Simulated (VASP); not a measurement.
Here is a VASP 6.6.1 calculation.

INCAR

```
ALGO = Normal
EDIFF = 1E-6
ENCUT = 520
GGA = PS
ISIF = 2
ISMEAR = 0
ISYM = 0
LASPH = T
LCHARG = T
LELF = T
LREAL = F
LVHAR = T
LWAVE = F
NBANDS = 35
NELM = 80
PREC = Accurate
SIGMA = 0.1
```

The input KPOINTS:

```
Automatic mesh
0
Gamma
  12 12 2
  0.5 0.5 0.5
```

POSCAR

```
Hf2S
1.0
    3.3742737662      0.0000000000      0.0000000000
   -1.6871368831      2.9222068008      0.0000000000
    0.0000000000      0.0000000000     11.7174070300
Hf S
4 2
Direct
    0.6666666667      0.3333333333      0.8998116400
    0.3333333333      0.6666666667      0.3998116400
    0.6666666667      0.3333333333      0.6001883600
    0.3333333333      0.6666666667      0.1001883600
    0.0000000000      0.0000000000      0.7500000000
    0.0000000000      0.0000000000      0.2500000000
```

Potentials or basis: VASP PAW PBE potentials, release 64 (Hf_pv, S).

Run with:

```console
$ cat potpaw_PBE.64/Hf_pv/POTCAR potpaw_PBE.64/S/POTCAR > POTCAR
$ mpirun -np 1 vasp_std > vasp.out
```

Problem. Estimate the pressure.

Solution. -3.3 GPa.

Problem. What does it give for the band gap on the k mesh?

Solution. Zero (bands 26 and 27 overlap by 0.54 eV).

Problem. Predict the largest force.

Solution. 0.212 eV/Å.

Forces in eV/Å, atoms in the order of the input:
```
Hf   0.000  0.000 -0.212
Hf   0.000  0.000 -0.212
Hf   0.000  0.000  0.212
Hf   0.000  0.000  0.212
S    0.000  0.000  0.000
S    0.000  0.000  0.000
```

Caveat: the cell stands under tension; the PAW data sets were made with another functional, which shifts forces and pressure a little; spin-orbit coupling is left out, which moves the levels of the heavy elements.

The PBEsol single point behind this (6 atoms in its input) took 48 min (wall time) on one MPI rank of Intel Xeon 8259CL. The host was shared, so the time is rough.
